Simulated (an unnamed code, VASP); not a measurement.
# Pt2Se3: VASP beside the unnamed code

```
Pt Se
1.0
     3.76100    0.00000    0.00000
    -1.88050    3.25712    0.00000
     0.00000    0.00000    8.83196
Pt Se
2 3
Direct
  0.33333 0.66667 0.18890
  0.66667 0.33333 0.81110
  0.00000 0.00000 0.00000
  0.33333 0.66667 0.67625
  0.66667 0.33333 0.32375
```

Alike in both runs: functional PBE; k mesh 6 × 6 × 4; occupations gaussian, width 0.1 eV; no spin polarisation.

The unnamed code relaxed the structure, and its values are those at the end. VASP's run is a single point on that final structure, the one shown.

|  | VASP | unnamed code |
| --- | --- | --- |
| version | VASP 6.6.1 | unnamed code |
| potentials or method | VASP PAW PBE potentials, release 64 (Pt, Se) | scalar-relativistic, plane waves, PAW |
| plane-wave cutoff (eV) | 500 | 420 |
| valence electrons in the cell | 38 | 84 |

The unnamed code gave:

```
gap on the k mesh at the Fermi level (eV) : none
pressure (GPa)                            : 0.2
rms of the force components (eV/Å)        : 0.009
```

**Question.** Which values does VASP return?

**Answer.** gap on the k mesh at the Fermi level (eV): none; pressure (GPa): 0.2; rms of the force components (eV/Å): 0.013.

A gap of «none» marks a metal or a gap that the smearing closes. VASP's potentials hold 38 valence electrons a cell and the unnamed code's 84, so a difference there can come from the potentials and not from the codes.

Spin-orbit coupling is off throughout.
